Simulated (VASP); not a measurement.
# GaN (P6_3mc) in VASP: notebook

The runs below take GaN through relaxation of cell and atoms, single point, with r2SCAN.

All numbers are computed with VASP 6.6.1; they aren't measurements. Logs are shortened: lines on timing, memory, paths and dates and some standing lists are left out, and cuts for length are marked.

### 1 The cell of the first run

The structure is hexagonal, space group P6_3mc (No. 186). The conventional cell has a = 3.189 Å, b = 3.189 Å, c = 5.192 Å, α = 90.00°, β = 90.00°, γ = 120.00°. Ga (site symmetry 3m) has 4 N at 1.95 to 1.96 Å within 2.6 Å. Within 2.6 Å of N (site symmetry 3m) lie 4 Ga at 1.95 to 1.96 Å.

### 2 Relaxation of cell and atoms, r2SCAN

POSCAR

```
GaN
1.0
    3.1889304035      0.0000000000      0.0000000000
   -1.5944652018      2.7616947404      0.0000000000
    0.0000000000      0.0000000000      5.1923572500
Ga N
2 2
Direct
    0.6666666700      0.3333333300      0.4990837100
    0.3333333300      0.6666666700      0.9990837100
    0.6666666700      0.3333333300      0.8759162900
    0.3333333300      0.6666666700      0.3759162900
```

INCAR.step1

```
ALGO = Normal ; EDIFF = 1E-4
ENCUT = 600 ; GGA = PE
ISMEAR = 0 ; LASPH = True
LCHARG = False ; LREAL = False
LWAVE = True ; NELM = 80
PREC = Accurate ; SIGMA = 0.02
```

INCAR.step2

```
ALGO = Normal ; EDIFF = 1E-7
EDIFFG = -0.005 ; ENCUT = 600
IBRION = 2 ; ISIF = 3
ISMEAR = 0 ; ISTART = 1
LASPH = True ; LCHARG = False
LMIXTAU = True ; LREAL = False
LWAVE = False ; METAGGA = R2SCAN
NELM = 80 ; NSW = 100
PREC = Accurate ; SIGMA = 0.02
```

KPOINTS

```
k-points
0
Gamma
  12 12 6
```

Potentials or basis: VASP PAW PBE potentials, release 64 (Ga_d, N).

Launch:

```sh
> cat potpaw_PBE.64/Ga_d/POTCAR potpaw_PBE.64/N/POTCAR > POTCAR
> cp INCAR.step1 INCAR
> mpirun -np 1 vasp_std > vasp.out
> cp INCAR.step2 INCAR
> mpirun -np 1 vasp_std > vasp.out
```

OUTCAR:

```text
EDIFF = 1E-7
   EDIFFG = -0.005
   ENCUT = 600
   IBRION = 2
   ISIF = 3
   ISMEAR = 0
   ISTART = 1
   LASPH = True
   LREAL = False
   METAGGA = R2SCAN
   NELM = 80
   NSW = 100
   PREC = Accurate

 ion  position               nearest neighbor table
   1  0.667  0.333  0.499-   4 1.95   4 1.95   4 1.95   3 1.96
   2  0.333  0.667  0.999-   3 1.95   3 1.95   3 1.95   4 1.96
   3  0.667  0.333  0.876-   2 1.95   2 1.95   2 1.95   1 1.96
   4  0.333  0.667  0.376-   1 1.95   1 1.95   1 1.95   2 1.96

  LATTYP: Found a hexagonal cell.
 ALAT       =     3.1889304035
 C/A-ratio  =     1.6282441424

  Lattice vectors:

 A1 = (   3.1889304035,   0.0000000000,   0.0000000000)
 A2 = (  -1.5944652018,   2.7616947404,   0.0000000000)
 A3 = (   0.0000000000,   0.0000000000,   5.1923572500)

Analysis of symmetry for initial positions (statically):
=====================================================================
 Subroutine PRICEL returns:
 Original cell was already a primitive cell.

 Routine SETGRP: Setting up the symmetry group for a
 hexagonal supercell.

 Subroutine GETGRP returns: Found 12 space group operations
 (whereof  6 operations were pure point group operations)
 out of a pool of 24 trial point group operations.

The static configuration has the point symmetry C_3v.
 The point group associated with its full space group is C_6v.

Analysis of symmetry for dynamics (positions and initial velocities):
=====================================================================
 Subroutine PRICEL returns:
 Original cell was already a primitive cell.

 Routine SETGRP: Setting up the symmetry group for a
 hexagonal supercell.

 Subroutine GETGRP returns: Found 12 space group operations
 (whereof  6 operations were pure point group operations)
 out of a pool of 24 trial point group operations.

The dynamic configuration has the point symmetry C_3v.
 The point group associated with its full space group is C_6v.

 Subroutine INISYM returns: Found 12 space group operations
 (whereof  6 operations are pure point group operations),
 and found     1 'primitive' translations

----------------------------------------------------------------------------------------

                                     Primitive cell

  volume of cell :      45.7283

  direct lattice vectors                    reciprocal lattice vectors
     3.188930404  0.000000000  0.000000000     0.313584768  0.181048250  0.000000000
    -1.594465202  2.761694740  0.000000000     0.000000000  0.362096500  0.000000000
     0.000000000  0.000000000  5.192357250     0.000000000  0.000000000  0.192590754

  length of vectors
     3.188930404  3.188930404  5.192357250     0.362096500  0.362096500  0.192590754

  position of ions in fractional coordinates (direct lattice)
     0.666666670  0.333333330  0.499083710
     0.333333330  0.666666670  0.999083710
     0.666666670  0.333333330  0.875916290
     0.333333330  0.666666670  0.375916290

  ion indices of the primitive-cell ions
   primitive index   ion index
                 1           1
                 2           2
                 3           3
                 4           4

----------------------------------------------------------------------------------------

 KPOINTS: k-points

Automatic generation of k-mesh.
 Grid dimensions read from file:
 generate k-points for:   12   12    6

 Generating k-lattice:

  Cartesian coordinates                     Fractional coordinates (reciprocal lattice)
     0.026132064  0.015087354  0.000000000     0.083333333  0.000000000  0.000000000
     0.000000000  0.030174708  0.000000000     0.000000000  0.083333333  0.000000000
     0.000000000  0.000000000  0.032098459     0.000000000  0.000000000  0.166666667

  Length of vectors
     0.030174708  0.030174708  0.032098459

  Shift w.r.t. Gamma in fractional coordinates (k-lattice)
     0.000000000  0.000000000  0.000000000

 Subroutine IBZKPT returns following result:
 ===========================================

 Found     76 irreducible k-points:

 Following reciprocal coordinates:
            Coordinates               Weight
  0.000000  0.000000  0.000000      1.000000
  0.083333  0.000000  0.000000      6.000000
  0.166667  0.000000  0.000000      6.000000
  0.250000  0.000000  0.000000      6.000000
  0.333333  0.000000  0.000000      6.000000
  0.416667  0.000000  0.000000      6.000000
[... 16 lines left out ...]
  0.250000  0.000000  0.166667     12.000000
  0.333333  0.000000  0.166667     12.000000
 [... further k-points ...]
   k-points           NKPTS =     76   k-points in BZ     NKDIM =     76   number of bands    NBANDS=     22
   number of dos      NEDOS =    301   number of ions     NIONS =      4
   total plane-waves  NPLWV =  32928
   dimension x,y,z NGX =    28 NGY =   28 NGZ =   42
   dimension x,y,z NGXF=    56 NGYF=   56 NGZF=   84
   ions per type =               2   2
   NGX,Y,Z   is equivalent  to a cutoff of  14.60, 14.60, 13.45 a.u.
   NGXF,Y,Z  is equivalent  to a cutoff of  29.19, 29.19, 26.89 a.u.
 SYSTEM =  unknown system
   PREC   = accura    normal or accurate (medium, high low for compatibility)
   ISTART =      1    job   : 0-new  1-cont  2-samecut
   ICHARG =      0    charge: 1-file 2-atom 10-const
   ISPIN  =      1    spin polarized calculation?
   LNONCOLLINEAR =      F non collinear calculations
   LSORBIT =      F    spin-orbit coupling
   LASPH  =      T    aspherical Exc in radial PAW
   ENCUT  =  600.0 eV  44.10 Ry    6.64 a.u.   6.37  6.37 10.37*2*pi/ulx,y,z
   NELM   =     80;   NELMIN=  2; NELMDL=  0     # of ELM steps
   EDIFF  = 0.1E-06   stopping-criterion for ELM
   LREAL  =      F    real-space projection
   EDIFFG = -.5E-02   stopping-criterion for IOM
   NSW    =    100    number of steps for IOM
   IBRION =      2    ionic relax: 0-MD 1-quasi-New 2-CG
   NFREE  =      1    steps in history (QN), initial steepest desc. (CG)
   ISIF   =      3    stress and relaxation
   ISYM   =      2    0-nonsym 1-usesym 2-fastsym
   POTIM  = 0.5000    time-step for ionic-motion
   TEBEG  =    0.0;   TEEND  =   0.0 temperature during run
   PSTRESS=    0.0 pullay stress
   NELECT =      36.0000    total number of electrons
   NUPDOWN=      -1.0000    fix difference up-down
   EMIN   =  10.00;   EMAX   =-10.00  energy-range for DOS
   EFERMI =   0.00;   METHOD = LEGACY
   ISMEAR =     0;   SIGMA  =   0.02  broadening in eV -4-tet -1-fermi 0-gaus
   EFERMI_NEDOS =   21; number of points for ismear=-14 and -15
   IALGO  =     38    algorithm
   IMIX   =      4    mixing-type and parameters
     AMIX     =   0.40;   BMIX     =  1.00
     AMIX_MAG =   1.60;   BMIX_MAG =  1.00
  volume/ion in A,a.u.               =      11.43        77.15
  Fermi-wavevector in a.u.,A,eV,Ry     =   1.511636  2.856578 31.089905  2.285044
  Thomas-Fermi vector in A             =   2.621667
   LORBIT       =      0    0 simple, 1 ext, 2 COOP (PROOUT), +10 PAW based schemes
   METAGGA = R2SCAN    functional components
   LHFCALC =     F    Hartree Fock is set to
   AEXX    =    0.0000 exact exchange contribution
   IVDW    =     0    specifies the selected vdW correction
   LEPSILON=     F    determine dielectric tensor
   LRPA    =     F    only Hartree local field effects (RPA)
 conjugate gradient relaxation of ions
 non-spin polarized calculation
 Gauss-broadening in eV      SIGMA  =   0.02
  energy-cutoff  :      600.00
  volume of cell :       45.73
 maximum number of plane-waves:      1550
 NGX is ok and might be reduce to    28

--------------------------------------- Ionic step        1  -------------------------------------------

 number of electron      35.9999997 magnetization

 Free energy of the ion-electron system (eV)
  ---------------------------------------------------
  ext. energy  EPLUGINS =         0.00000000
  ---------------------------------------------------
  free energy    TOTEN  =       -43.82362969 eV

  energy without entropy =      -43.82362969  energy(sigma->0) =      -43.82362969

------------------------ aborting loop because EDIFF is reached ----------------------------------------

  FORCE on cell =-STRESS in cart. coord.  units (eV):
  Direction    XX          YY          ZZ          XY          YZ          ZX
  --------------------------------------------------------------------------------------
  -------------------------------------------------------------------------------------
  Total        0.0063603      0.0063603      0.0399904     -0.0000000      0.0000000      0.0000000
  in kB        0.2228443      0.2228443      1.4011383     -0.0000000      0.0000000      0.0000000
  external PRESSURE =       0.6156090 kB  Pullay stress =       0.0000000 kB

 VOLUME and BASIS-vectors are now :
 -----------------------------------------------------------------------------
  energy-cutoff  :      600.00
  volume of cell :       45.73
      direct lattice vectors                 reciprocal lattice vectors
     3.188930404  0.000000000  0.000000000     0.313584768  0.181048250  0.000000000
    -1.594465202  2.761694740  0.000000000     0.000000000  0.362096500  0.000000000
     0.000000000  0.000000000  5.192357250     0.000000000  0.000000000  0.192590754
[... 39 lines left out ...]
 POSITION                                       TOTAL-FORCE (eV/Angst)
 -----------------------------------------------------------------------------------
      1.59459      0.92064      2.59267        -0.000000      0.000000      0.003823
     -0.00000      1.84127      5.19010         0.000000     -0.000000      0.003823
      1.59459      0.92064      4.55026        -0.000000      0.000000     -0.003823
     -0.00000      1.84127      1.95283         0.000000     -0.000000     -0.003823
 -----------------------------------------------------------------------------------
    total drift:                               -0.000010      0.000007     -0.026011

  FREE ENERGIE OF THE ION-ELECTRON SYSTEM (eV)
  ---------------------------------------------------
  free  energy   TOTEN  =       -43.8236263566 eV

  energy  without entropy=      -43.8236263566  energy(sigma->0) =      -43.82362636

--------------------------------------- Ionic step        3  -------------------------------------------

 number of electron      35.9999997 magnetization

 Free energy of the ion-electron system (eV)
  ---------------------------------------------------
  ext. energy  EPLUGINS =         0.00000000
  ---------------------------------------------------
  free energy    TOTEN  =       -43.82363250 eV

  energy without entropy =      -43.82363250  energy(sigma->0) =      -43.82363250

 E-fermi :   5.1730     XC(G=0): -12.6306

 val. band max:        5.0406889022   @ k =   0.0000   0.0000   0.0000
 cond. band min:       7.3461891905   @ k =   0.0000   0.0000   0.0000
 fundamental gap:      2.3055002883
 Fermi energy:         5.1729913682

 k-point     1 :       0.0000    0.0000    0.0000
  band No.  band energies     occupation
      1     -11.7237      2.00000
      2     -10.7346      2.00000
      3      -8.7844      2.00000
      4      -8.7696      2.00000
      5      -8.7695      2.00000
      6      -8.7023      2.00000
[... 14 lines left out ...]
     21      14.9667      0.00000
     22      15.5972      0.00000
[... 552 lines left out ...]
  band No.  band energies     occupation
      1     -10.9259      2.00000
      2     -10.5738      2.00000
      3      -8.7131      2.00000
      4      -8.6807      2.00000
      5      -8.6143      2.00000
      6      -8.5554      2.00000
[... 14 lines left out ...]
     21      12.6203      0.00000
     22      13.9585      0.00000

 [... further k-points ...]
[... 5 lines left out ...]
  --------------------------------------------------------------------------------------
  -------------------------------------------------------------------------------------
  Total       -0.0006473     -0.0006473      0.0174095      0.0000000      0.0000000      0.0000000
  in kB       -0.0226761     -0.0226761      0.6098427      0.0000000      0.0000000      0.0000000
  external PRESSURE =       0.1881635 kB  Pullay stress =       0.0000000 kB

 VOLUME and BASIS-vectors are now :
 -----------------------------------------------------------------------------
  energy-cutoff  :      600.00
  volume of cell :       45.74
      direct lattice vectors                 reciprocal lattice vectors
     3.189014161 -0.000000000  0.000000000     0.313576532  0.181043495  0.000000000
    -1.594507081  2.761767277  0.000000000     0.000000000  0.362086990  0.000000000
     0.000000000  0.000000000  5.193214729     0.000000000  0.000000000  0.192558955

 POSITION                                       TOTAL-FORCE (eV/Angst)
 -----------------------------------------------------------------------------------
      1.59451      0.92059      2.59185        -0.000000      0.000000      0.001347
     -0.00000      1.84118      5.18846         0.000000     -0.000000      0.001347
      1.59451      0.92059      4.54882        -0.000000      0.000000     -0.001347
     -0.00000      1.84118      1.95221        -0.000000     -0.000000     -0.001347
 -----------------------------------------------------------------------------------
    total drift:                               -0.000010      0.000007     -0.025467

  FREE ENERGIE OF THE ION-ELECTRON SYSTEM (eV)
  ---------------------------------------------------
  free  energy   TOTEN  =       -43.8236324978 eV

  energy  without entropy=      -43.8236324978  energy(sigma->0) =      -43.82363250

 reached required accuracy - stopping structural energy minimisation
```

Wall time 16 min (1 thread of AMD EPYC 7R13 (Zen 3), shared host); peak memory 0.23 GiB.

What came out:

```yaml
Free_energy: -43.8236 eV
Relaxed_volume: 11.43 Å³/atom
Relaxed_cell: a = 3.189 Å, b = 3.189 Å, c = 5.193 Å, α = 90.00°, β = 90.00°, γ = 120.00°
Space_group_after_relaxing_to_0.1_Å: P6_3mc (No. 186)
Energy_gained_by_relaxing: 0.0 meV/atom
Ionic_steps: 3
Pressure_after_relaxing: 0.0 GPa
Band_gap_on_the_k_mesh: 2.31 eV
```

Final structure:
```
CELL_PARAMETERS angstrom
3.18901 0.00000 0.00000
-1.59451 2.76177 0.00000
0.00000 0.00000 5.19321
ATOMIC_POSITIONS crystal
Ga 0.66667 0.33333 0.49908
Ga 0.33333 0.66667 0.99908
N 0.66667 0.33333 0.87592
N 0.33333 0.66667 0.37592
```

Levels at points of the mesh, in eV from the valence-band top:
| k point | band 16 | band 17 | band 18 | band 19 | band 20 | band 21 |
| --- | --- | --- | --- | --- | --- | --- |
| (0.00, 0.00, 0.00) | -0.04 | 0.00 | 0.00 | 2.31 | 4.78 | 9.93 |
| (0.50, 0.00, 0.00) | -2.82 | -2.22 | -1.03 | 5.56 | 6.09 | 6.53 |
| (0.00, 0.00, 0.50) | -0.54 | -0.54 | -0.54 | 4.73 | 4.73 | 9.15 |
| (0.50, 0.00, 0.50) | -1.99 | -1.94 | -1.94 | 4.87 | 4.87 | 8.38 |

Caveat: the PAW data sets were made with another functional, which shifts forces and pressure a little.

(Continued in part 2 of 2.)
